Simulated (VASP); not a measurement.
Set up this calculation in VASP 6.6.1, as the native input.

```
Task                   : relaxation of shape and atoms at fixed volume
Functional             : r2SCAN
Potentials or basis    : VASP PAW PBE potentials, release 64 (Al, Ni)
Cutoff                 : 660 eV
k mesh                 : 12 × 12 × 8
Occupations            : gaussian, width 0.1 eV
Spin                   : no spin polarisation
Dipole correction      : no
Further INCAR settings : ALGO = Normal; EDIFF = 1e-07; IBRION = 2; EDIFFG = -0.01; NSW = 50; ISIF = 4
```

Al3Ni2:

```
Al Ni
1.0
     3.96625    0.00000    0.00000
    -1.98312    3.43487    0.00000
     0.00000    0.00000    4.81242
Al Ni
3 2
Direct
  0.00000 0.00000 0.00000
  0.33333 0.66667 0.64844
  0.66667 0.33333 0.35156
  0.33333 0.66667 0.14621
  0.66667 0.33333 0.85379
```

These files were run (other wordings do the same):

POSCAR

```
Al3Ni2
1.0
    3.9662466620      0.0000000000      0.0000000000
   -1.9831233310      3.4348703670      0.0000000000
    0.0000000000      0.0000000000      4.8124173349
Al Ni
3 2
Direct
    0.0000000000      0.0000000000      0.0000000000
    0.3333333333      0.6666666667      0.6484376367
    0.6666666667      0.3333333333      0.3515623633
    0.3333333333      0.6666666667      0.1462123368
    0.6666666667      0.3333333333      0.8537876632
```

INCAR.step1

```
ALGO = Normal
EDIFF = 1E-5
EDIFFG = -0.005
ENCUT = 660
GGA = PE
GGA_COMPAT = False
IBRION = 2
ISIF = 3
ISMEAR = 0
KPAR = 4
LASPH = True
LCHARG = False
LREAL = False
LWAVE = True
NELM = 120
NELMIN = 4
NSW = 100
PREC = Accurate
SIGMA = 0.1
```

INCAR.step2

```
ALGO = Normal
EDIFF = 1E-7
EDIFFG = -0.01
ENCUT = 660
GGA_COMPAT = False
IBRION = 2
ISIF = 4
ISMEAR = 0
ISTART = 1
KPAR = 4
LASPH = True
LCHARG = False
LMIXTAU = True
LREAL = False
LWAVE = False
METAGGA = R2SCAN
NELM = 120
NELMIN = 4
NSW = 50
PREC = Accurate
SIGMA = 0.1
```

KPOINTS

```
k-points
0
Gamma
  12 12 8
```

Potentials or basis: VASP PAW PBE potentials, release 64 (Al, Ni).

Command:

```console
$ cat potpaw_PBE.64/Al/POTCAR potpaw_PBE.64/Ni/POTCAR > POTCAR
$ cp INCAR.step1 INCAR
$ mpirun -np 4 vasp_std > vasp.out
$ cp INCAR.step2 INCAR
$ mpirun -np 4 vasp_std > vasp.out
```

It gave:

* Energy gained by relaxing: 0.1 meV/atom
* Ionic steps: 2
* Pressure after relaxing: 4.4 GPa
* Largest force after relaxing: 0.008 eV/Å
* Band gap on the k mesh: zero (an odd number of electrons rules out a gap without spin polarisation)

Caveat: the PAW data sets were made with another functional, which shifts forces and pressure a little.

Run time: 20 min on 4 MPI ranks on Oxide Virtual Turin-like Processor, on a shared host, peak memory 0.39 GiB a rank.
